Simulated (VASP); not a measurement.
# TiSi12N16 (a cell with a defect) in VASP: a series of runs, part 2 of 2

VASP 6.6.1. Earlier steps stand in the parts before.

### 4 Single point, PBE

The input, INCAR:

```
SYSTEM = TiSi12N16
  ALGO = Normal
  EDIFF = 1E-6
  ENCUT = 520
  GGA = PE
  GGA_COMPAT = .False.
  ISIF = 2
  ISMEAR = -1
  ISYM = -1
  LASPH = .True.
  LCHARG = .False.
  LREAL = Auto
  LWAVE = .False.
  NBANDS = 90
  NELECT = 138.0
  NELM = 120
  PREC = Accurate
  SIGMA = 0.01
```

The input, KPOINTS:

```
explicit points
4
Reciprocal
  0.25000000   0.25000000   0.25000000 2
  0.25000000   0.25000000   0.75000000 2
  0.25000000   0.75000000   0.25000000 2
  0.25000000   0.75000000   0.75000000 2
```

The input, POSCAR:

```
TiSi12N16
1.0
    7.6633883300      0.0000000000      0.0000000000
   -3.8316941700      6.6366889800      0.0000000000
    0.0000000000      0.0000000000      5.8522780000
Si N Ti
12 16 1
Direct
    0.2297574500      0.8229835400      0.3764533300
    0.4065500600      0.2302147200      0.1285081100
    0.8217150800      0.5916343100      0.1288200200
    0.1765055300      0.4076700200      0.3758032700
    0.5916682500      0.7690304400      0.3761350100
    0.7684650300      0.1763111100      0.1281686600
    0.2348502200      0.8258325300      0.8812139800
    0.4084147600      0.2351043600      0.6234462200
    0.8247362100      0.5894824800      0.6241731600
    0.1734622200      0.4097662500      0.8804781300
    0.5897872500      0.7641712400      0.8811981000
    0.7633847500      0.1734451300      0.6233819800
    0.3329146200      0.6669680500      0.3810677200
    0.6653033000      0.3323301400      0.1236035400
    0.9679542700      0.6655421600      0.3763119400
    0.3008065900      0.9694508300      0.1292566000
    0.6655805400      0.6963825300      0.1290991700
    0.3325886800      0.3028407100      0.3755167000
    0.0302420800      0.3338158000      0.1283444200
    0.6974296900      0.0298302600      0.3753401500
    0.3328942900      0.6669205200      0.8721336500
    0.6653090400      0.3323364300      0.6324182600
    0.9686843100      0.6852825200      0.8764017000
    0.2820210800      0.9699457900      0.6293908800
    0.6854352100      0.7155969800      0.6293790300
    0.3127932500      0.2836877100      0.8752458300
    0.0295286100      0.3139823700      0.6282162600
    0.7161942700      0.0293484300      0.8752370000
   -0.0008836900     -0.0003712200     -0.2474834800
```

Potentials or basis: VASP PAW PBE potentials, release 64 (Si, N, Ti_sv).

On the command line:

```bash
cat potpaw_PBE.64/Si/POTCAR potpaw_PBE.64/N/POTCAR potpaw_PBE.64/Ti_sv/POTCAR > POTCAR
mpirun -np 1 vasp_std > vasp.out
```

OUTCAR:

```text
SYSTEM = TiSi12N16
   EDIFF = 1E-6
   ENCUT = 520
   GGA = PE
   ISIF = 2
   ISMEAR = -1
   ISYM = -1
   LASPH = .True.
   LREAL = Auto
   NELECT = 138.0
   NELM = 120
   PREC = Accurate

 ion  position               nearest neighbor table
   1  0.230  0.823  0.376-  13 1.73  16 1.74  15 1.75  24 1.78   7 2.90   7 2.95   4 3.00   5 3.00
                             9 3.06   2 3.07   3 3.08   8 3.10
   2  0.407  0.230  0.129-  14 1.73  16 1.74  18 1.74  26 1.78   8 2.90   8 2.96   3 3.00   6 3.00
                             7 3.06   4 3.07   1 3.07  10 3.11
   3  0.822  0.592  0.129-  14 1.73  17 1.74  15 1.74  23 1.78   9 2.90   9 2.95   2 3.00   6 3.00
                            11 3.06   5 3.07   1 3.08   7 3.11
   4  0.177  0.408  0.376-  13 1.73  18 1.74  19 1.74  27 1.78  10 2.90  10 2.95   5 3.00   1 3.00
                             8 3.06   2 3.07   6 3.08  12 3.11
   5  0.592  0.769  0.376-  13 1.73  20 1.74  17 1.74  25 1.78  11 2.90  11 2.96   4 3.00   1 3.00
                            12 3.06   3 3.07   6 3.07   9 3.11
   6  0.768  0.176  0.128-  14 1.73  20 1.74  19 1.75  28 1.78  12 2.90  12 2.95   3 3.00   2 3.00
                            10 3.06   5 3.07   4 3.08  11 3.10
   7  0.235  0.826  0.881-  21 1.72  16 1.74  24 1.77  23 1.77  29 2.83   1 2.90   1 2.95  10 2.98
                            11 2.98   2 3.06   3 3.11   8 3.12   9 3.12
   8  0.408  0.235  0.623-  22 1.72  18 1.74  24 1.76  26 1.77  29 2.83   2 2.90   2 2.96   9 2.98
                            12 2.98   4 3.06   1 3.10  10 3.12   7 3.12
   9  0.825  0.589  0.624-  22 1.72  15 1.73  25 1.76  23 1.77  29 2.83   3 2.90   3 2.95  12 2.98
[... 8 lines left out ...]
  14  0.665  0.332  0.124-   2 1.73   6 1.73   3 1.73
  15  0.968  0.666  0.376-   9 1.73   3 1.74   1 1.75
  16  0.301  0.969  0.129-   7 1.74   2 1.74   1 1.74
  17  0.666  0.696  0.129-  11 1.74   5 1.74   3 1.74
  18  0.333  0.303  0.376-   8 1.74   2 1.74   4 1.74
[... 8 lines left out ...]
  27  0.030  0.314  0.628-  12 1.77  10 1.77   4 1.78
  28  0.716  0.029  0.875-  11 1.76  12 1.77   6 1.78
  29  0.999  1.000  0.753-  11 2.83   8 2.83   7 2.83  12 2.83  10 2.83   9 2.83

IMPORTANT INFORMATION: All symmetrisations will be switched off!
NOSYMM: (Re-)initialisation of all symmetry stuff for point group C_1.

----------------------------------------------------------------------------------------

                                     Primitive cell

  volume of cell :     297.6441

  direct lattice vectors                    reciprocal lattice vectors
     7.663388330  0.000000000  0.000000000     0.130490582  0.075338772  0.000000000
    -3.831694170  6.636688980  0.000000000     0.000000000  0.150677545  0.000000000
     0.000000000  0.000000000  5.852278000     0.000000000  0.000000000  0.170873632

  length of vectors
     7.663388330  7.663388339  5.852278000     0.150677545  0.150677545  0.170873632

  position of ions in fractional coordinates (direct lattice)
     0.229757450  0.822983540  0.376453330
     0.406550060  0.230214720  0.128508110
     0.821715080  0.591634310  0.128820020
     0.176505530  0.407670020  0.375803270
     0.591668250  0.769030440  0.376135010
     0.768465030  0.176311110  0.128168660
[... 21 lines left out ...]
     0.716194270  0.029348430  0.875237000
     0.999116310  0.999628780  0.752516520

  ion indices of the primitive-cell ions
   primitive index   ion index
                 1           1
                 2           2
                 3           3
                 4           4
                 5           5
                 6           6
[... 21 lines left out ...]
                28          28
                29          29

----------------------------------------------------------------------------------------

 KPOINTS: explicit points

Read explicit list of k-points.

 Found      4 k-points:

 Following reciprocal coordinates:
            Coordinates               Weight
  0.250000  0.250000  0.250000      0.250000
  0.250000  0.250000  0.750000      0.250000
  0.250000  0.750000  0.250000      0.250000
  0.250000  0.750000  0.750000      0.250000
   k-points           NKPTS =      4   k-points in BZ     NKDIM =      4   number of bands    NBANDS=     90
   number of dos      NEDOS =    301   number of ions     NIONS =     29
   total plane-waves  NPLWV = 172800
   dimension x,y,z NGX =    60 NGY =   60 NGZ =   48
   dimension x,y,z NGXF=   120 NGYF=  120 NGZF=   96
   ions per type =              12  16   1
   NGX,Y,Z   is equivalent  to a cutoff of  13.02, 13.02, 13.64 a.u.
   NGXF,Y,Z  is equivalent  to a cutoff of  26.03, 26.03, 27.27 a.u.
 SYSTEM =  TiSi12N16
   PREC   = accura    normal or accurate (medium, high low for compatibility)
   ISTART =      0    job   : 0-new  1-cont  2-samecut
   ICHARG =      2    charge: 1-file 2-atom 10-const
   ISPIN  =      1    spin polarized calculation?
   LNONCOLLINEAR =      F non collinear calculations
   LSORBIT =      F    spin-orbit coupling
   LASPH  =      T    aspherical Exc in radial PAW
   ENCUT  =  520.0 eV  38.22 Ry    6.18 a.u.  14.25 14.25 10.88*2*pi/ulx,y,z
   NELM   =    120;   NELMIN=  2; NELMDL= -5     # of ELM steps
   EDIFF  = 0.1E-05   stopping-criterion for ELM
   LREAL  =      T    real-space projection
   EDIFFG = 0.1E-04   stopping-criterion for IOM
   NSW    =      0    number of steps for IOM
   IBRION =     -1    ionic relax: 0-MD 1-quasi-New 2-CG
   NFREE  =      0    steps in history (QN), initial steepest desc. (CG)
   ISIF   =      2    stress and relaxation
   ISYM   =     -1    0-nonsym 1-usesym 2-fastsym
   POTIM  = 0.5000    time-step for ionic-motion
   TEBEG  =    0.0;   TEEND  =   0.0 temperature during run
   PSTRESS=    0.0 pullay stress
   NELECT =     138.0000    total number of electrons
   NUPDOWN=      -1.0000    fix difference up-down
   EMIN   =  10.00;   EMAX   =-10.00  energy-range for DOS
   EFERMI =   0.00;   METHOD = LEGACY
   ISMEAR =    -1;   SIGMA  =   0.01  broadening in eV -4-tet -1-fermi 0-gaus
   EFERMI_NEDOS =   21; number of points for ismear=-14 and -15
   IALGO  =     38    algorithm
   IMIX   =      4    mixing-type and parameters
     AMIX     =   0.40;   BMIX     =  1.00
     AMIX_MAG =   1.60;   BMIX_MAG =  1.00
  volume/ion in A,a.u.               =      10.26        69.26
  Fermi-wavevector in a.u.,A,eV,Ry     =   1.267074  2.394423 21.843847  1.605477
  Thomas-Fermi vector in A             =   2.400242
   LORBIT       =      0    0 simple, 1 ext, 2 COOP (PROOUT), +10 PAW based schemes
   GGA     = PE    functional components
   LHFCALC =     F    Hartree Fock is set to
   AEXX    =    0.0000 exact exchange contribution
   IVDW    =     0    specifies the selected vdW correction
   LEPSILON=     F    determine dielectric tensor
   LRPA    =     F    only Hartree local field effects (RPA)
 non-spin polarized calculation
  energy-cutoff  :      520.00
  volume of cell :      297.64
 maximum number of plane-waves:      8019
 NGX is ok and might be reduce to    56
   NGX = 29   NGY = 29   NGZ = 21

 number of electron     137.9999994 magnetization

 Free energy of the ion-electron system (eV)
  ---------------------------------------------------
  ext. energy  EPLUGINS =         0.00000000
  ---------------------------------------------------
  free energy    TOTEN  =      -252.41607740 eV

  energy without entropy =     -252.40540349  energy(sigma->0) =     -252.41074045

 E-fermi :   9.3610     XC(G=0): -11.0148

 val. band max:        9.3138302709   @ k =   0.2500   0.7500   0.2500
 cond. band min:       9.3616487859   @ k =   0.2500   0.7500   0.2500
 fundamental gap:      0.0478185150
 Fermi energy:         9.3609971501

 k-point     1 :       0.2500    0.2500    0.2500
  band No.  band energies     occupation
      1     -48.3758      2.00000
      2     -24.7907      2.00000
      3     -24.6543      2.00000
      4     -24.6458      2.00000
      5     -10.2510      2.00000
      6      -9.7888      2.00000
[... 325 lines left out ...]
     80      12.9346      0.00000
     81      13.0167      0.00000
 [bands above 81 left out]

------------------------ aborting loop because EDIFF is reached ----------------------------------------

  FORCE on cell =-STRESS in cart. coord.  units (eV):
  Direction    XX          YY          ZZ          XY          YZ          ZX
  --------------------------------------------------------------------------------------
  -------------------------------------------------------------------------------------
  Total      -19.5623192    -19.1240571    -18.3706794     -0.0024469     -0.0777388     -0.2818829
  in kB     -105.3012866   -102.9421817    -98.8868527     -0.0131714     -0.4184574     -1.5173370
  external PRESSURE =    -102.3767736 kB  Pullay stress =       0.0000000 kB

 VOLUME and BASIS-vectors are now :
 -----------------------------------------------------------------------------
  energy-cutoff  :      520.00
  volume of cell :      297.64
      direct lattice vectors                 reciprocal lattice vectors
     7.663388330  0.000000000  0.000000000     0.130490582  0.075338772  0.000000000
    -3.831694170  6.636688980  0.000000000     0.000000000  0.150677545  0.000000000
     0.000000000  0.000000000  5.852278000     0.000000000  0.000000000  0.170873632

 POSITION                                       TOTAL-FORCE (eV/Angst)
 -----------------------------------------------------------------------------------
     -1.39270      5.46189      2.20311        -0.121766     -0.111624      0.006773
      2.23344      1.52786      0.75207        -0.050697      0.029935     -0.041772
      4.03016      3.92649      0.75389         0.023380     -0.024809      0.024801
     -0.20944      2.70558      2.19931        -0.019323      0.020834     -0.023551
      1.58749      5.10382      2.20125         0.046137     -0.023122      0.040150
      5.21348      1.17012      0.75008         0.115143      0.111369     -0.005432
[... 21 lines left out ...]
      5.37602      0.19478      5.12213         0.001261      0.075357      0.025544
      3.82634      6.63423      4.40394         0.000887     -0.000457     -0.012580
 -----------------------------------------------------------------------------------
    total drift:                               -0.007960     -0.005047     -0.004863

  FREE ENERGIE OF THE ION-ELECTRON SYSTEM (eV)
  ---------------------------------------------------
  free  energy   TOTEN  =      -252.4160774048 eV

  energy  without entropy=     -252.4054034940  energy(sigma->0) =     -252.41074045
```

It took 2.9 min on 1 thread of Intel Xeon 6975P-C (Granite Rapids), shared host; peak memory 0.42 GiB.

Results:

```yaml
Free_energy: -252.4161 eV
Largest_force: 0.165 eV/Å
```

Forces on the atoms (eV/Å):
```
Si  -0.122 -0.112  0.007
Si  -0.051  0.030 -0.042
Si   0.023 -0.025  0.025
Si  -0.019  0.021 -0.024
Si   0.046 -0.023  0.040
Si   0.115  0.111 -0.005
Si  -0.107 -0.075  0.070
Si   0.013  0.054 -0.035
Si  -0.012 -0.007 -0.030
Si   0.008  0.011  0.028
Si  -0.014 -0.057  0.032
Si   0.109  0.074 -0.068
N   -0.036 -0.026  0.086
N    0.038  0.025 -0.090
N    0.109  0.100  0.008
N    0.038 -0.062 -0.053
N   -0.020  0.041 -0.057
N    0.018 -0.037  0.058
N   -0.103 -0.101 -0.012
N   -0.038  0.057  0.055
N   -0.009  0.003  0.086
N    0.010 -0.002 -0.081
N    0.046  0.082 -0.075
N    0.000 -0.077 -0.023
N   -0.025  0.038 -0.021
N    0.025 -0.039  0.028
N   -0.044 -0.080  0.080
N    0.001  0.075  0.026
Ti   0.001  0.000 -0.013
```

Levels at points of the mesh, in eV from the Fermi level:
```tsv
k point	band 65	band 66	band 67	band 68	band 69	band 70	band 71	band 72	band 73	band 74
(0.25, 0.25, 0.25)	-3.34	-3.07	-2.77	-2.62	0.01	0.04	0.40	1.72	1.77	2.87
```

Caveat: the cell carries a net charge on a neutralising background, which shifts energy and pressure; the cell is charged against a uniform background, so pressure and absolute levels hang on convention.
